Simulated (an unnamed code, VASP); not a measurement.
# TlCl: VASP beside the unnamed code

File INCAR:

```
PREC = Accurate
ENCUT = 500
EDIFF = 1E-6
ISMEAR = -1
SIGMA = 0.02
LREAL = False
LASPH = True
NELM = 120
ALGO = Normal
ISIF = 2
LWAVE = False
LCHARG = False
GGA = PE
NBANDS = 17
GGA_COMPAT = False
```

File KPOINTS:

```
regular mesh
0
Gamma
  6 6 6
```

The input POSCAR:

```
TlCl
1.0
    3.8388256287      0.0000000000      0.0000000000
    0.0000000000      3.8388256287      0.0000000000
    0.0000000000      0.0000000000      3.8388256287
Tl Cl
1 1
Direct
    0.0000000000      0.0000000000      0.0000000000
    0.5000000000      0.5000000000      0.5000000000
```

Input for the unnamed code:

```yaml
crystal:
  lattice:
    - [3.8388256287, 0.0, 0.0]
    - [0.0, 3.8388256287, 0.0]
    - [0.0, 0.0, 3.8388256287]
  atoms:
    - { symbol: Tl, position: [0.0, 0.0, 0.0] }
    - { symbol: Cl, position: [0.5, 0.5, 0.5] }
kpoints:
  mp_grid: { grid: [6, 6, 6] }
  band_path:
    path:
      - [[0.0, 0.0, 0.0], [-8.187837102647e-52, 0.5, -1.045203517663e-36], [0.5, 0.5, 6.584782161274e-35], [0.0, 0.0, 0.0], [0.5, 0.5, 0.5], [-8.187837102647e-52, 0.5, -1.045203517663e-36]]
      - [[0.5, 0.5, 0.5], [0.5, 0.5, 6.584782161274e-35]]
    npoints: 10
hamiltonian:
  xc: pbe
scf:
  occupations: { method: fermi_dirac, width: 0.02 }
  n_extra_bands: 4
output:
  forces: true
  stress: true
  eigenvalues: true
```

Alike in both runs: task single point; functional PBE; k mesh 6 × 6 × 6; occupations fermi-dirac, width 0.02 eV; no spin polarisation.

|  | VASP | unnamed code |
| --- | --- | --- |
| version | VASP 6.6.1 | unnamed code |
| potentials or method | VASP PAW PBE potentials, release 64 (Tl_d, Cl) | plane waves, PAW |
| plane-wave cutoff (eV) | 500 | 420 |
| valence electrons in the cell | 20 | 20 |

The unnamed code gave:

```
gap on the k mesh at the Fermi level (eV) : 2.08
pressure (GPa)                            : 1.2
```

Q: Estimate VASP's values.

A: gap on the k mesh at the Fermi level (eV): 2.09; pressure (GPa): 1.1.

Spin-orbit coupling is off throughout.

Cost of the runs:

|  | VASP | unnamed code |
| --- | --- | --- |
| wall time | not given | 1.1 s |
| run on | 1 core | 2 threads |
| processor | Intel Xeon 6975P-C (Granite Rapids) | Intel Xeon Platinum 8488C (Sapphire Rapids) |
| launch command | `mpirun -np 1 vasp_std > vasp.out` | `dft run input.yaml --threads 2 --pin off --max-ram 2211MiB --backend cpu --events-out ev --progress --plain --runs-dir out` |

Each run was timed once on a shared host, so it is rough. A run may also have computed things that aren't shown. The unnamed code was a development build.
